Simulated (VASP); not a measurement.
# Si2MoN4 in VASP: single point with LDA

Aim: the single point of Si2MoN4 with LDA.

Everything below comes from runs of VASP 6.6.1. Logs are shortened: lines on timing, memory, paths and dates and some standing lists are left out, and cuts for length are marked.

**1. The cell of the first run**

The cell holds a sheet with vacuum, 7 atoms: a = 2.874 Å, b = 2.874 Å, c = 37.800 Å, α = 90.00°, β = 90.00°, γ = 120.00°.

**2. Single point, LDA**

INCAR

```
SYSTEM = Si2MoN4
PREC     = Accurate       ! precision mode
ENCUT    = 520            ! plane-wave cutoff, eV
EDIFF    = 1E-6           ! SCF threshold, eV
ISMEAR   = 0              ! smearing method
SIGMA    = 0.03           ! smearing width, eV
LREAL    = .False.        ! projectors in reciprocal space
LASPH    = .True.         ! aspherical terms in the spheres
NELM     = 120            ! most SCF steps
ALGO     = Normal         ! electronic algorithm
ISIF     = 2              ! what is computed and relaxed
LWAVE    = .False.        ! write WAVECAR
LCHARG   = .False.        ! write CHGCAR
LDIPOL   = .True.       
IDIPOL   = 3            
DIPOL    = 0.5 0.5 0.278
NBANDS   = 30             ! bands
GGA_COMPAT= .False.      
NELMDL   = -8
```

KPOINTS

```
regular mesh
0
Gamma
  18 18 1
  0 0 0
```

POSCAR

```
Si2MoN4
1.0
    2.8737706521      0.0000000000      0.0000000000
   -1.4368853261      2.4887583894      0.0000000000
    0.0000000000      0.0000000000     37.8000000028
N Si Mo
4 2 1
Direct
    0.3333333333      0.6666666667      0.1864100471
    0.6666666667      0.3333333333      0.2452611127
    0.6666666667      0.3333333333      0.3102944428
    0.3333333333      0.6666666667      0.3691455084
    0.6666666667      0.3333333333      0.1995089349
    0.6666666667      0.3333333333      0.3560466207
    0.0000000000      0.0000000000      0.2777777778
```

Potentials or basis: VASP PAW LDA potentials, release 64 (N, Si, Mo_sv).

Launch:

```
$ cat potpaw_LDA.64/N/POTCAR potpaw_LDA.64/Si/POTCAR potpaw_LDA.64/Mo_sv/POTCAR > POTCAR
$ mpirun -np 1 vasp_std > vasp.out
```

OUTCAR:

```text
SYSTEM = Si2MoN4
   PREC = Accurate
   ENCUT = 520
   EDIFF = 1E-6
   ISMEAR = 0
   LREAL = .False.
   LASPH = .True.
   NELM = 120
   ISIF = 2
   NELMDL = -8

 ion  position               nearest neighbor table
   1  0.333  0.667  0.186-   5 1.73   5 1.73   5 1.73
   2  0.667  0.333  0.245-   5 1.73   7 2.06   7 2.06   7 2.06
   3  0.667  0.333  0.310-   6 1.73   7 2.06   7 2.06   7 2.06
   4  0.333  0.667  0.369-   6 1.73   6 1.73   6 1.73
   5  0.667  0.333  0.200-   2 1.73   1 1.73   1 1.73   1 1.73
   6  0.667  0.333  0.356-   3 1.73   4 1.73   4 1.73   4 1.73
   7  0.000  0.000  0.278-   3 2.06   3 2.06   3 2.06   2 2.06   2 2.06   2 2.06

  LATTYP: Found a hexagonal cell.
 ALAT       =     2.8737706521
 C/A-ratio  =    13.1534504938

  Lattice vectors:

 A1 = (   2.8737706521,   0.0000000000,   0.0000000000)
 A2 = (  -1.4368853261,   2.4887583894,   0.0000000000)
 A3 = (   0.0000000000,   0.0000000000,  37.8000000028)

Analysis of symmetry for initial positions (statically):
=====================================================================
 Subroutine PRICEL returns:
 Original cell was already a primitive cell.

 Routine SETGRP: Setting up the symmetry group for a
 hexagonal supercell.

 Subroutine GETGRP returns: Found 12 space group operations
 (whereof  6 operations were pure point group operations)
 out of a pool of 24 trial point group operations.

The static configuration has the point symmetry C_3v.
 The point group associated with its full space group is D_3h.

Analysis of symmetry for dynamics (positions and initial velocities):
=====================================================================
 Subroutine PRICEL returns:
 Original cell was already a primitive cell.

 Routine SETGRP: Setting up the symmetry group for a
 hexagonal supercell.

 Subroutine GETGRP returns: Found 12 space group operations
 (whereof  6 operations were pure point group operations)
 out of a pool of 24 trial point group operations.

The dynamic configuration has the point symmetry C_3v.
 The point group associated with its full space group is D_3h.

 Subroutine INISYM returns: Found 12 space group operations
 (whereof  6 operations are pure point group operations),
 and found     1 'primitive' translations

----------------------------------------------------------------------------------------

                                     Primitive cell

  volume of cell :     270.3502

  direct lattice vectors                    reciprocal lattice vectors
     2.873770652  0.000000000  0.000000000     0.347974881  0.200903391  0.000000000
    -1.436885326  2.488758389  0.000000000     0.000000000  0.401806782  0.000000000
     0.000000000  0.000000000 37.800000003     0.000000000  0.000000000  0.026455026

  length of vectors
     2.873770652  2.873770652 37.800000003     0.401806782  0.401806782  0.026455026

  position of ions in fractional coordinates (direct lattice)
     0.333333333  0.666666667  0.186410047
     0.666666667  0.333333333  0.245261113
     0.666666667  0.333333333  0.310294443
     0.333333333  0.666666667  0.369145508
     0.666666667  0.333333333  0.199508935
     0.666666667  0.333333333  0.356046621
     0.000000000  0.000000000  0.277777778

  ion indices of the primitive-cell ions
   primitive index   ion index
                 1           1
                 2           2
                 3           3
                 4           4
                 5           5
                 6           6
                 7           7

----------------------------------------------------------------------------------------

 KPOINTS: regular mesh

Automatic generation of k-mesh.
 Grid dimensions read from file:
 generate k-points for:   18   18    1

 Generating k-lattice:

  Cartesian coordinates                     Fractional coordinates (reciprocal lattice)
     0.019331938  0.011161300  0.000000000     0.055555556  0.000000000  0.000000000
     0.000000000  0.022322599  0.000000000     0.000000000  0.055555556  0.000000000
     0.000000000  0.000000000  0.026455026     0.000000000  0.000000000  1.000000000

  Length of vectors
     0.022322599  0.022322599  0.026455026

  Shift w.r.t. Gamma in fractional coordinates (k-lattice)
     0.000000000  0.000000000  0.000000000

 Subroutine IBZKPT returns following result:
 ===========================================

 Found     37 irreducible k-points:

 Following reciprocal coordinates:
            Coordinates               Weight
  0.000000  0.000000  0.000000      1.000000
  0.055556  0.000000  0.000000      6.000000
  0.111111  0.000000  0.000000      6.000000
  0.166667  0.000000  0.000000      6.000000
  0.222222 -0.000000  0.000000      6.000000
  0.277778  0.000000  0.000000      6.000000
[... 16 lines left out ...]
  0.333333  0.111111  0.000000     12.000000
  0.388889  0.111111  0.000000     12.000000
 [... further k-points ...]
   k-points           NKPTS =     37   k-points in BZ     NKDIM =     37   number of bands    NBANDS=     30
   number of dos      NEDOS =    301   number of ions     NIONS =      7
   total plane-waves  NPLWV = 165888
   dimension x,y,z NGX =    24 NGY =   24 NGZ =  288
   dimension x,y,z NGXF=    48 NGYF=   48 NGZF=  576
   ions per type =               4   2   1
   NGX,Y,Z   is equivalent  to a cutoff of  13.88, 13.88, 12.67 a.u.
   NGXF,Y,Z  is equivalent  to a cutoff of  27.77, 27.77, 25.33 a.u.
 SYSTEM =  Si2MoN4
   PREC   = accura    normal or accurate (medium, high low for compatibility)
   ISTART =      0    job   : 0-new  1-cont  2-samecut
   ICHARG =      2    charge: 1-file 2-atom 10-const
   ISPIN  =      1    spin polarized calculation?
   LNONCOLLINEAR =      F non collinear calculations
   LSORBIT =      F    spin-orbit coupling
   LASPH  =      T    aspherical Exc in radial PAW
   ENCUT  =  520.0 eV  38.22 Ry    6.18 a.u.   5.34  5.34 70.28*2*pi/ulx,y,z
   NELM   =    120;   NELMIN=  2; NELMDL= -8     # of ELM steps
   EDIFF  = 0.1E-05   stopping-criterion for ELM
   LREAL  =      F    real-space projection
   EDIFFG = 0.1E-04   stopping-criterion for IOM
   NSW    =      0    number of steps for IOM
   IBRION =     -1    ionic relax: 0-MD 1-quasi-New 2-CG
   NFREE  =      0    steps in history (QN), initial steepest desc. (CG)
   ISIF   =      2    stress and relaxation
   ISYM   =      2    0-nonsym 1-usesym 2-fastsym
   POTIM  = 0.5000    time-step for ionic-motion
   TEBEG  =    0.0;   TEEND  =   0.0 temperature during run
   PSTRESS=    0.0 pullay stress
   NELECT =      42.0000    total number of electrons
   NUPDOWN=      -1.0000    fix difference up-down
   EMIN   =  10.00;   EMAX   =-10.00  energy-range for DOS
   EFERMI =   0.00;   METHOD = LEGACY
   ISMEAR =     0;   SIGMA  =   0.03  broadening in eV -4-tet -1-fermi 0-gaus
   EFERMI_NEDOS =   21; number of points for ismear=-14 and -15
   IALGO  =     38    algorithm
   IMIX   =      4    mixing-type and parameters
     AMIX     =   0.40;   BMIX     =  1.00
     AMIX_MAG =   1.60;   BMIX_MAG =  1.00
  volume/ion in A,a.u.               =      38.62       260.63
  Fermi-wavevector in a.u.,A,eV,Ry     =   0.880067  1.663085 10.537955  0.774518
  Thomas-Fermi vector in A             =   2.000377
   LORBIT       =      0    0 simple, 1 ext, 2 COOP (PROOUT), +10 PAW based schemes
   GGA     = CA    functional components
   LHFCALC =     F    Hartree Fock is set to
   AEXX    =    0.0000 exact exchange contribution
   IVDW    =     0    specifies the selected vdW correction
   LEPSILON=     F    determine dielectric tensor
   LRPA    =     F    only Hartree local field effects (RPA)
 non-spin polarized calculation
 Gauss-broadening in eV      SIGMA  =   0.03
  energy-cutoff  :      520.00
  volume of cell :      270.35
 maximum number of plane-waves:      7377
 NGX is ok and might be reduce to    24

 number of electron      41.9999997 magnetization

 dipolmoment           0.000000      0.000000      0.000000 electrons x Angstroem

 Free energy of the ion-electron system (eV)
  ---------------------------------------------------
  ext. energy  EPLUGINS =         0.00000000
  ---------------------------------------------------
  free energy    TOTEN  =       -68.34934929 eV

  energy without entropy =      -68.34934929  energy(sigma->0) =      -68.34934929

 E-fermi :  -1.6069     XC(G=0):  -3.4082

 val. band max:       -1.8126138059   @ k =   0.0000   0.0000   0.0000
 cond. band min:      -0.0483812163   @ k =   0.3333   0.3333   0.0000
 fundamental gap:      1.7642325896
 Fermi energy:        -1.6069254618

 k-point     1 :       0.0000    0.0000    0.0000
  band No.  band energies     occupation
      1     -62.8450      2.00000
      2     -37.1958      2.00000
      3     -36.7156      2.00000
      4     -36.7156      2.00000
      5     -20.7348      2.00000
      6     -20.6237      2.00000
[... 22 lines left out ...]
     29       3.5912      0.00000
     30       3.8016      0.00000

 k-point     2 :       0.0556    0.0000    0.0000
  band No.  band energies     occupation
      1     -62.8407      2.00000
      2     -37.1891      2.00000
      3     -36.7491      2.00000
      4     -36.7227      2.00000
      5     -20.6813      2.00000
      6     -20.5729      2.00000
[... 22 lines left out ...]
     29       3.6862      0.00000
     30       3.8803      0.00000

 k-point     3 :       0.1111    0.0000    0.0000
  band No.  band energies     occupation
      1     -62.8285      2.00000
      2     -37.1697      2.00000
      3     -36.8448      2.00000
      4     -36.7431      2.00000
      5     -20.5224      2.00000
      6     -20.4220      2.00000
[... 22 lines left out ...]
     29       3.9295      0.00000
     30       4.1091      0.00000

 k-point     4 :       0.1667    0.0000    0.0000
  band No.  band energies     occupation
      1     -62.8097      2.00000
      2     -37.1399      2.00000
      3     -36.9892      2.00000
      4     -36.7743      2.00000
      5     -20.2636      2.00000
      6     -20.1757      2.00000
[... 22 lines left out ...]
     29       4.1285      0.00000
     30       4.4464      0.00000

 k-point     5 :       0.2222   -0.0000    0.0000
  band No.  band energies     occupation
      1     -62.7865      2.00000
      2     -37.1626      2.00000
      3     -37.1031      2.00000
      4     -36.8122      2.00000
      5     -19.9144      2.00000
      6     -19.8429      2.00000
[... 22 lines left out ...]
     29       4.2951      0.00000
     30       4.9526      0.00000
[... 526 lines left out ...]
     29       4.7425      0.00000
     30       5.8176      0.00000

 k-point    22 :       0.2778    0.1111    0.0000
  band No.  band energies     occupation
      1     -62.7320      2.00000
      2     -37.5049      2.00000
      3     -37.0163      2.00000
      4     -36.9521      2.00000
      5     -18.8910      2.00000
      6     -18.8687      2.00000
[... 22 lines left out ...]
     29       5.2411      0.00000
     30       6.3174      0.00000

 k-point    23 :       0.3333    0.1111    0.0000
  band No.  band energies     occupation
      1     -62.7140      2.00000
      2     -37.6199      2.00000
      3     -36.9915      2.00000
      4     -36.9874      2.00000
      5     -18.4299      2.00000
      6     -18.4281      2.00000
[... 22 lines left out ...]
     29       5.6099      0.00000
     30       6.4867      0.00000

 k-point    24 :       0.3889    0.1111    0.0000
  band No.  band energies     occupation
      1     -62.7022      2.00000
      2     -37.6941      2.00000
      3     -37.0172      2.00000
      4     -36.9685      2.00000
      5     -18.0703      2.00000
      6     -18.0479      2.00000
[... 22 lines left out ...]
     29       5.8009      0.00000
     30       6.7021      0.00000

 [... further k-points ...]

------------------------ aborting loop because EDIFF is reached ----------------------------------------

 vacuum level on the upper side and lower side of the slab       (xc-potential included)        -0.010        -0.010

  FORCE on cell =-STRESS in cart. coord.  units (eV):
  Direction    XX          YY          ZZ          XY          YZ          ZX
  --------------------------------------------------------------------------------------
  -------------------------------------------------------------------------------------
  Total        0.3707639      0.3707639      0.2903242     -0.0000000      0.0000000      0.0000000
  in kB        2.1972597      2.1972597      1.7205498     -0.0000000      0.0000000      0.0000000
  external PRESSURE =       2.0383564 kB  Pullay stress =       0.0000000 kB

 VOLUME and BASIS-vectors are now :
 -----------------------------------------------------------------------------
  energy-cutoff  :      520.00
  volume of cell :      270.35
      direct lattice vectors                 reciprocal lattice vectors
     2.873770652  0.000000000  0.000000000     0.347974881  0.200903391  0.000000000
    -1.436885326  2.488758389  0.000000000     0.000000000  0.401806782  0.000000000
     0.000000000  0.000000000 37.800000003     0.000000000  0.000000000  0.026455026

 POSITION                                       TOTAL-FORCE (eV/Angst)
 -----------------------------------------------------------------------------------
     -0.00000      1.65917      7.04630        -0.000000      0.000000     -0.014472
      1.43689      0.82959      9.27087         0.000000      0.000000     -0.047977
      1.43689      0.82959     11.72913         0.000000      0.000000      0.047977
     -0.00000      1.65917     13.95370        -0.000000      0.000000      0.014472
      1.43689      0.82959      7.54144         0.000000     -0.000000     -0.023692
      1.43689      0.82959     13.45856         0.000000     -0.000000      0.023692
      0.00000      0.00000     10.50000         0.000000     -0.000000     -0.000000
 -----------------------------------------------------------------------------------
    total drift:                                0.000000     -0.000000      0.000009

  FREE ENERGIE OF THE ION-ELECTRON SYSTEM (eV)
  ---------------------------------------------------
  free  energy   TOTEN  =       -68.3493492887 eV

  energy  without entropy=      -68.3493492887  energy(sigma->0) =      -68.34934929

 vacuum level on the upper side and lower side of the slab         3.743         3.743
```

It took 11 min on 1 thread of Oxide Virtual Turin-like, shared host; peak memory 0.47 GiB.

Results:

```
Free energy            : -68.3493 eV
Largest force          : 0.048 eV/Å
Band gap on the k mesh : 1.76 eV (least direct gap 2.15 eV)
```

Forces in eV/Å, atoms in the order of the input:
```
N    0.000  0.000 -0.014
N    0.000  0.000 -0.048
N    0.000  0.000  0.048
N    0.000  0.000  0.014
Si   0.000  0.000 -0.024
Si   0.000  0.000  0.024
Mo   0.000  0.000  0.000
```

Levels at points of the mesh, in eV from the valence-band top:
| k point | band 18 | band 19 | band 20 | band 21 | band 22 | band 23 | band 24 | band 25 |
| --- | --- | --- | --- | --- | --- | --- | --- | --- |
| (0.00, 0.00, 0.00) | -2.71 | -2.71 | -2.42 | 0.00 | 2.85 | 2.85 | 3.14 | 3.14 |
| (0.50, 0.00, 0.00) | -2.82 | -2.06 | -1.99 | -1.09 | 2.32 | 2.83 | 3.22 | 3.58 |
